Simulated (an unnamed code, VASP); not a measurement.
# GaSb in VASP and in the unnamed code

```
Ga Sb
1.0
     0.03004    3.06526    3.06526
     3.06526    0.03004    3.06526
     3.06526    3.06526    0.03004
Ga Sb
1 1
Direct
  0.00067 0.00067 0.00067
  0.24933 0.24933 0.24933
```

Change from the starting cell: epitaxial_111 strain -1.0%.

Alike in both runs: task single point; functional PBE; k mesh 8 × 8 × 8; occupations fermi-dirac, width 0.02 eV; no spin polarisation.

|  | VASP | unnamed code |
| --- | --- | --- |
| version | VASP 6.6.1 | unnamed code |
| potentials or method | VASP PAW PBE potentials, release 64 (Ga_d, Sb) | plane waves, PAW |
| plane-wave cutoff (eV) | 520 | 420 |
| valence electrons in the cell | 18 | 28 |

The unnamed code gave:

```
pressure (GPa)                                                : 2.8
traceless stress, the component that is largest in VASP (GPa) : -0.41
rms of the force components (eV/Å)                            : 0.007
```

Estimate VASP's values.

pressure (GPa): 2.9; traceless stress, the component that is largest in VASP (GPa): -0.41; rms of the force components (eV/Å): 0.007.

Atom by atom the forces differ by 0.000 eV/Å (rms over components). VASP's potentials hold 18 valence electrons a cell and the unnamed code's 28, so a difference there can come from the potentials and not from the codes.

Spin-orbit coupling is off throughout.

Run times:

- unnamed code: 2.6 s of wall time on 2 threads of an AMD EPYC 7R13 (Zen 3), started by `dft run input.yaml --threads 2 --pin off --max-ram 29491MiB --backend cpu --events-out ev --progress --plain --runs-dir out`.

Each time is that of a single run on a shared host, so it is rough. A run may also have computed things that aren't shown. The unnamed code was a development build.
